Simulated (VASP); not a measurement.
Crystal: PrW2I2.

```
CELL_PARAMETERS angstrom
-3.18189 3.18189 3.96875
3.18189 -3.18189 3.96875
3.18189 3.18189 -3.96875
ATOMIC_POSITIONS crystal
Pr 0.50000 0.50000 0.00000
W 0.75000 0.25000 0.50000
W 0.25000 0.75000 0.50000
I 0.16473 0.16473 0.00000
I 0.83527 0.83527 0.00000
```

The cell was generated, and may not be a known phase.

- Program: VASP 6.6.1
- Task: relaxation of cell and atoms
- Functional: PBE
- Potentials or basis: VASP PAW PBE potentials, release 64 (Pr_3, W_sv, I), 4f in core
- Cutoff: 500 eV
- k mesh: 4 × 4 × 4
- Occupations: gaussian, width 0.2 eV
- Spin: no spin polarisation

At the start: pressure 0.3 GPa; volume 32.14 Å³/atom.

**Question.** How do energy, volume and symmetry change on relaxing?

**Answer.** Over 23 steps the energy falls by 1762.2 meV/atom and the volume is 25.04 Å³/atom (-22.1 %); space group I4/mmm (No. 139, to 0.1 Å) before and after.

The path:
```csv
step,energy change (eV),largest force (eV/Å),pressure (GPa),volume (Å³)
1,0.0000,2.1330,0.31,160.72
2,-6.1192,1.0293,-7.60,153.29
3,-6.3196,1.4840,-6.45,151.40
4,-6.4729,2.6604,-2.73,147.06
5,-6.4535,2.1065,-4.57,148.99
6,-7.1482,3.9160,4.56,130.52
7,-7.1691,4.3659,8.47,125.60
8,-7.4220,4.2430,9.24,123.47
9,-8.0371,3.2424,11.93,117.17
10,-7.3758,1.8976,22.80,104.93
11,-8.1887,2.2013,13.96,113.79
12,-8.6047,0.8893,6.64,118.72
13,-8.7477,0.4711,-0.36,124.95
14,-8.7496,0.3600,0.20,124.37
15,-8.7677,0.2709,0.04,124.69
16,-8.8006,0.0308,-0.36,125.61
17,-8.7879,0.3873,-0.83,127.34
18,-8.8066,0.1422,-0.58,126.29
19,-8.8066,0.1251,-0.56,126.22
20,-8.8089,0.1495,-0.08,125.60
21,-8.8092,0.1640,0.21,125.24
22,-8.8105,0.0874,0.13,125.23
23,-8.8110,0.0323,-0.01,125.20
```

Final structure:
```xyz
5
Lattice="-2.3205 2.3205 5.8126 2.3205 -2.3205 5.8126 2.3205 2.3205 -5.8126" Properties=species:S:1:pos:R:3 pbc="T T T"
Pr    0.0000    0.0000    5.8126
W     0.0000    2.3205    2.9063
W     2.3205    0.0000    2.9063
I     0.0000    0.0000    1.6141
I     0.0000    0.0000   10.0111
```

Caveat: the volume moved by over 15 % at a fixed basis, so the end points are rough; the run has no spin polarisation; the relaxation stopped at a loose force limit of 0.08 eV/Å, so its end isn't a converged minimum.

Cost: the PBE cell relaxation behind this (5 atoms in its input) took 13 min of wall time on one MPI rank of Intel Xeon 6975P-C (Granite Rapids). The command was `mpirun -np 1 vasp_std > vasp.out`. The host was shared, so the time is rough.
